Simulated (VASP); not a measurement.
# PtSeS4 (P-43m) in VASP: a series of runs

Runs on PtSeS4. Level: PBE. Tasks: single point, relaxation of cell and atoms.

All numbers are computed with VASP 6.6.1; they aren't measurements. Logs are shortened: lines on timing, memory, paths and dates and some standing lists are left out, and cuts for length are marked.

## Step 1: The cell of the first run

It takes space group P-43m (No. 215, cubic). Conventional cell: a = 4.898 Å, b = 4.898 Å, c = 4.898 Å, α = 90.00°, β = 90.00°, γ = 90.00°. Pt (site symmetry -43m) has 4 S at 1.26 Å within 1.7 Å. Se (site symmetry -43m) has 16 S at 2.99 to 4.00 Å and 8 Pt at 4.24 Å within 4.3 Å. S (site symmetry 3m) has 1 Pt at 1.26 Å within 1.7 Å.

The cell was generated, and may not be a known phase.

## Step 2: Single point, PBE

Input file INCAR:

```
  PREC = Accurate
  ENCUT = 520
  EDIFF = 1E-7
  ISMEAR = 0
  SIGMA = 0.1
  LREAL = F
  LASPH = T
  NELM = 80
  ALGO = Normal
  ISIF = 2
  LWAVE = F
  LCHARG = F
  GGA = PE
  NBANDS = 29
```

Input file KPOINTS:

```
regular mesh
0
Gamma
  4 4 4
```

Input file POSCAR:

```
PtSeS4
1.0
    4.8978849200      0.0000000000      0.0000000000
    0.0000000000      4.8978849200      0.0000000000
    0.0000000000      0.0000000000      4.8978849200
Pt Se S
1 1 4
Direct
    0.0000000000      0.0000000000      0.0000000000
    0.5000000000      0.5000000000      0.5000000000
    0.1480000000      0.1480000000      0.1480000000
    0.1480000000      0.8520000000      0.8520000000
    0.8520000000      0.8520000000      0.1480000000
    0.8520000000      0.1480000000      0.8520000000
```

Potentials or basis: VASP PAW PBE potentials, release 64 (Pt, Se, S).

Started as:

```bash
$ cat potpaw_PBE.64/Pt/POTCAR potpaw_PBE.64/Se/POTCAR potpaw_PBE.64/S/POTCAR > POTCAR
$ mpirun -np 1 vasp_std > vasp.out
```

OUTCAR:

```text
PREC = Accurate
   ENCUT = 520
   EDIFF = 1E-7
   ISMEAR = 0
   LREAL = F
   LASPH = T
   NELM = 80
   ISIF = 2
   GGA = PE

 ion  position               nearest neighbor table
   1  0.000  0.000  0.000-   3 1.26   4 1.26   5 1.26   6 1.26
   2  0.500  0.500  0.500-
   3  0.148  0.148  0.148-   1 1.26   4 2.05   5 2.05   6 2.05
   4  0.148  0.852  0.852-   1 1.26   3 2.05   5 2.05   6 2.05
   5  0.852  0.852  0.148-   1 1.26   3 2.05   4 2.05   6 2.05
   6  0.852  0.148  0.852-   1 1.26   3 2.05   4 2.05   5 2.05

 -----------------------------------------------------------------------------
|                                                                             |
|           W    W    AA    RRRRR   N    N  II  N    N   GGGG   !!!           |
|           W    W   A  A   R    R  NN   N  II  NN   N  G    G  !!!           |
|           W    W  A    A  R    R  N N  N  II  N N  N  G       !!!           |
|           W WW W  AAAAAA  RRRRR   N  N N  II  N  N N  G  GGG   !            |
|           WW  WW  A    A  R   R   N   NN  II  N   NN  G    G                |
|           W    W  A    A  R    R  N    N  II  N    N   GGGG   !!!           |
|                                                                             |
|     The distance between some ions is very small. Please check the          |
|     nearest-neighbor list in the OUTCAR file.                               |
|     I HOPE YOU KNOW WHAT YOU ARE DOING!                                     |
|                                                                             |
 -----------------------------------------------------------------------------

  LATTYP: Found a simple cubic cell.
 ALAT       =     4.8978849200

  Lattice vectors:

 A1 = (   4.8978849200,   0.0000000000,   0.0000000000)
 A2 = (   0.0000000000,   4.8978849200,   0.0000000000)
 A3 = (   0.0000000000,   0.0000000000,   4.8978849200)

Analysis of symmetry for initial positions (statically):
=====================================================================
 Subroutine PRICEL returns:
 Original cell was already a primitive cell.

 Routine SETGRP: Setting up the symmetry group for a
 simple cubic supercell.

 Subroutine GETGRP returns: Found 24 space group operations
 (whereof 24 operations were pure point group operations)
 out of a pool of 48 trial point group operations.

The static configuration has the point symmetry T_d .

Analysis of symmetry for dynamics (positions and initial velocities):
=====================================================================
 Subroutine PRICEL returns:
 Original cell was already a primitive cell.

 Routine SETGRP: Setting up the symmetry group for a
 simple cubic supercell.

 Subroutine GETGRP returns: Found 24 space group operations
 (whereof 24 operations were pure point group operations)
 out of a pool of 48 trial point group operations.

The dynamic configuration has the point symmetry T_d .

 Subroutine INISYM returns: Found 24 space group operations
 (whereof 24 operations are pure point group operations),
 and found     1 'primitive' translations

----------------------------------------------------------------------------------------

                                     Primitive cell

  volume of cell :     117.4967

  direct lattice vectors                    reciprocal lattice vectors
     4.897884920  0.000000000  0.000000000     0.204169762  0.000000000  0.000000000
     0.000000000  4.897884920  0.000000000     0.000000000  0.204169762  0.000000000
     0.000000000  0.000000000  4.897884920     0.000000000  0.000000000  0.204169762

  length of vectors
     4.897884920  4.897884920  4.897884920     0.204169762  0.204169762  0.204169762

  position of ions in fractional coordinates (direct lattice)
     0.000000000  0.000000000  0.000000000
     0.500000000  0.500000000  0.500000000
     0.148000000  0.148000000  0.148000000
     0.148000000  0.852000000  0.852000000
     0.852000000  0.852000000  0.148000000
     0.852000000  0.148000000  0.852000000

  ion indices of the primitive-cell ions
   primitive index   ion index
                 1           1
                 2           2
                 3           3
                 4           4
                 5           5
                 6           6

----------------------------------------------------------------------------------------

 KPOINTS: regular mesh

Automatic generation of k-mesh.
 Grid dimensions read from file:
 generate k-points for:    4    4    4

 Generating k-lattice:

  Cartesian coordinates                     Fractional coordinates (reciprocal lattice)
     0.051042441  0.000000000  0.000000000     0.250000000  0.000000000  0.000000000
     0.000000000  0.051042441  0.000000000     0.000000000  0.250000000  0.000000000
     0.000000000  0.000000000  0.051042441     0.000000000  0.000000000  0.250000000

  Length of vectors
     0.051042441  0.051042441  0.051042441

  Shift w.r.t. Gamma in fractional coordinates (k-lattice)
     0.000000000  0.000000000  0.000000000

 Subroutine IBZKPT returns following result:
 ===========================================

 Found     10 irreducible k-points:

 Following reciprocal coordinates:
            Coordinates               Weight
  0.000000  0.000000  0.000000      1.000000
  0.250000  0.000000  0.000000      6.000000
  0.500000  0.000000  0.000000      3.000000
  0.250000  0.250000  0.000000     12.000000
  0.500000  0.250000  0.000000     12.000000
  0.500000  0.500000  0.000000      3.000000
  0.250000  0.250000  0.250000      8.000000
  0.500000  0.250000  0.250000     12.000000
  0.500000  0.500000  0.250000      6.000000
  0.500000  0.500000  0.500000      1.000000
   k-points           NKPTS =     10   k-points in BZ     NKDIM =     10   number of bands    NBANDS=     29
   number of dos      NEDOS =    301   number of ions     NIONS =      6
   total plane-waves  NPLWV =  46656
   dimension x,y,z NGX =    36 NGY =   36 NGZ =   36
   dimension x,y,z NGXF=    72 NGYF=   72 NGZF=   72
   ions per type =               1   1   4
   NGX,Y,Z   is equivalent  to a cutoff of  12.22, 12.22, 12.22 a.u.
   NGXF,Y,Z  is equivalent  to a cutoff of  24.44, 24.44, 24.44 a.u.
 SYSTEM =  unknown system
   PREC   = accura    normal or accurate (medium, high low for compatibility)
   ISTART =      0    job   : 0-new  1-cont  2-samecut
   ICHARG =      2    charge: 1-file 2-atom 10-const
   ISPIN  =      1    spin polarized calculation?
   LNONCOLLINEAR =      F non collinear calculations
   LSORBIT =      F    spin-orbit coupling
   LASPH  =      T    aspherical Exc in radial PAW
   ENCUT  =  520.0 eV  38.22 Ry    6.18 a.u.   9.11  9.11  9.11*2*pi/ulx,y,z
   NELM   =     80;   NELMIN=  2; NELMDL= -5     # of ELM steps
   EDIFF  = 0.1E-06   stopping-criterion for ELM
   LREAL  =      F    real-space projection
   EDIFFG = 0.1E-05   stopping-criterion for IOM
   NSW    =      0    number of steps for IOM
   IBRION =     -1    ionic relax: 0-MD 1-quasi-New 2-CG
   NFREE  =      0    steps in history (QN), initial steepest desc. (CG)
   ISIF   =      2    stress and relaxation
   ISYM   =      2    0-nonsym 1-usesym 2-fastsym
   POTIM  = 0.5000    time-step for ionic-motion
   TEBEG  =    0.0;   TEEND  =   0.0 temperature during run
   PSTRESS=    0.0 pullay stress
   NELECT =      40.0000    total number of electrons
   NUPDOWN=      -1.0000    fix difference up-down
   EMIN   =  10.00;   EMAX   =-10.00  energy-range for DOS
   EFERMI =   0.00;   METHOD = LEGACY
   ISMEAR =     0;   SIGMA  =   0.10  broadening in eV -4-tet -1-fermi 0-gaus
   EFERMI_NEDOS =   21; number of points for ismear=-14 and -15
   IALGO  =     38    algorithm
   IMIX   =      4    mixing-type and parameters
     AMIX     =   0.40;   BMIX     =  1.00
     AMIX_MAG =   1.60;   BMIX_MAG =  1.00
  volume/ion in A,a.u.               =      19.58       132.15
  Fermi-wavevector in a.u.,A,eV,Ry     =   1.143105  2.160156 17.778594  1.306690
  Thomas-Fermi vector in A             =   2.279801
   LORBIT       =      0    0 simple, 1 ext, 2 COOP (PROOUT), +10 PAW based schemes
   GGA     = PE    functional components
   LHFCALC =     F    Hartree Fock is set to
   AEXX    =    0.0000 exact exchange contribution
   IVDW    =     0    specifies the selected vdW correction
   LEPSILON=     F    determine dielectric tensor
   LRPA    =     F    only Hartree local field effects (RPA)
 non-spin polarized calculation
 Gauss-broadening in eV      SIGMA  =   0.10
  energy-cutoff  :      520.00
  volume of cell :      117.50
 maximum number of plane-waves:      3184
   NGX = 19   NGY = 19   NGZ = 19

 number of electron      40.0000004 magnetization

 Free energy of the ion-electron system (eV)
  ---------------------------------------------------
  ext. energy  EPLUGINS =         0.00000000
  ---------------------------------------------------
  free energy    TOTEN  =       178.81689685 eV

  energy without entropy =      178.83967131  energy(sigma->0) =      178.82828408

 E-fermi :   5.4978     XC(G=0):  -9.3723

 val. band max:        5.4151256054   @ k =   0.5000   0.2500   0.2500
 cond. band min:       5.5738705602   @ k =   0.5000   0.5000   0.2500
 fundamental gap:      0.1587449548
 Fermi energy:         5.4978289728

 k-point     1 :       0.0000    0.0000    0.0000
  band No.  band energies     occupation
      1     -21.1475      2.00000
      2     -21.1475      2.00000
      3     -21.1475      2.00000
      4     -20.3576      2.00000
      5     -20.3576      2.00000
      6     -10.5528      2.00000
[... 21 lines left out ...]
     28      11.9423      0.00000
     29      11.9423      0.00000

 k-point     2 :       0.2500    0.0000    0.0000
  band No.  band energies     occupation
      1     -21.1488      2.00000
      2     -21.1488      2.00000
      3     -21.1478      2.00000
      4     -20.3575      2.00000
      5     -20.3507      2.00000
      6     -10.4470      2.00000
[... 248 lines left out ...]
 k-point    10 :       0.5000    0.5000    0.5000
  band No.  band energies     occupation
      1     -21.1531      2.00000
      2     -21.1531      2.00000
      3     -21.1531      2.00000
      4     -20.3364      2.00000
      5     -20.3364      2.00000
      6     -10.0025      2.00000
[... 21 lines left out ...]
     28      11.4637      0.00000
     29      15.0882      0.00000

------------------------ aborting loop because EDIFF is reached ----------------------------------------

  FORCE on cell =-STRESS in cart. coord.  units (eV):
  Direction    XX          YY          ZZ          XY          YZ          ZX
  --------------------------------------------------------------------------------------
  -------------------------------------------------------------------------------------
  Total      314.7793412    314.7793412    314.7793412     -0.0000000     -0.0000000     -0.0000000
  in kB     4292.3099407   4292.3099407   4292.3099407     -0.0000000     -0.0000000     -0.0000000
  external PRESSURE =    4292.3099407 kB  Pullay stress =       0.0000000 kB

 VOLUME and BASIS-vectors are now :
 -----------------------------------------------------------------------------
  energy-cutoff  :      520.00
  volume of cell :      117.50
      direct lattice vectors                 reciprocal lattice vectors
     4.897884920  0.000000000  0.000000000     0.204169762  0.000000000  0.000000000
     0.000000000  4.897884920  0.000000000     0.000000000  0.204169762  0.000000000
     0.000000000  0.000000000  4.897884920     0.000000000  0.000000000  0.204169762

 POSITION                                       TOTAL-FORCE (eV/Angst)
 -----------------------------------------------------------------------------------
      0.00000      0.00000      0.00000        -0.000000      0.000000      0.000000
      2.44894      2.44894      2.44894        -0.000000      0.000000      0.000000
      0.72489      0.72489      0.72489       109.382046    109.382046    109.382046
      0.72489      4.17300      4.17300       109.382046   -109.382046   -109.382046
      4.17300      4.17300      0.72489      -109.382046   -109.382046    109.382046
      4.17300      0.72489      4.17300      -109.382046    109.382046   -109.382046
 -----------------------------------------------------------------------------------
    total drift:                               -0.000000     -0.000000     -0.000000

  FREE ENERGIE OF THE ION-ELECTRON SYSTEM (eV)
  ---------------------------------------------------
  free  energy   TOTEN  =       178.8168968455 eV

  energy  without entropy=      178.8396713117  energy(sigma->0) =      178.82828408
```

Wall time 83 s (1 thread of Intel Xeon 8259CL, shared host); peak memory 0.22 GiB.

Results:

* Free energy: 178.8169 eV
* Pressure: 429.2 GPa
* Largest force: 189.455 eV/Å
* Band gap on the k mesh: zero (bands 20 and 21 overlap by 0.65 eV)

Forces on the atoms (eV/Å):
```
Pt     0.000    0.000    0.000
Se     0.000    0.000    0.000
S    109.382  109.382  109.382
S    109.382 -109.382 -109.382
S   -109.382 -109.382  109.382
S   -109.382  109.382 -109.382
```

Caveat: atoms lie so close that the PAW spheres overlap strongly, which falsifies energies and pressures; the cell stands under pressure; spin-orbit coupling is left out, which moves the levels of the heavy elements; forces of over 1 eV/Å act on the atoms, so gaps and moduli don't describe the material at rest.

(Continued in part 2 of 2.)

The gap in the log of VASP goes by the Fermi energy; the results here count the filled bands.